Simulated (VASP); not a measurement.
Fe: single point with revPBE

Crystal: Fe.

```
CELL_PARAMETERS angstrom
0.00000 2.45270 2.45270
2.45270 0.00000 2.45270
2.45270 2.45270 0.00000
ATOMIC_POSITIONS crystal
Fe 0.12500 0.12500 0.12500
Fe 0.87500 0.87500 0.87500
```

This isn't the form of Fe at room conditions, which is bcc.

- Program: VASP 6.6.1
- Task: single point
- Functional: revPBE
- Potentials or basis: VASP PAW PBE potentials, release 64 (Fe_sv)
- Cutoff: 690 eV
- k mesh: 11 × 11 × 11
- Occupations: fermi-dirac, width 0.1 eV
- Spin: no spin polarisation

```json
{"Pressure": "-1.2 GPa", "Band gap on the k mesh": "zero (bands 16 and 17 overlap by 0.64 eV)"}
```

Levels at points of the mesh, in eV from the Fermi level:
| k point | band 14 | band 15 | band 16 | band 17 | band 18 | band 19 |
| --- | --- | --- | --- | --- | --- | --- |
| (0.00, 0.00, 0.00) | -2.41 | -0.38 | -0.38 | -0.38 | 1.20 | 1.20 |

Wall time 39 s on 1 thread of AMD EPYC 7R13 Processor (Zen 3), on a shared host, peak memory 0.16 GiB.

Caveat: the PAW data sets were made with another functional, which shifts forces and pressure a little; the run has no spin polarisation. Spin polarisation is off, so any magnetic state and its effect on volume and gap are missing.
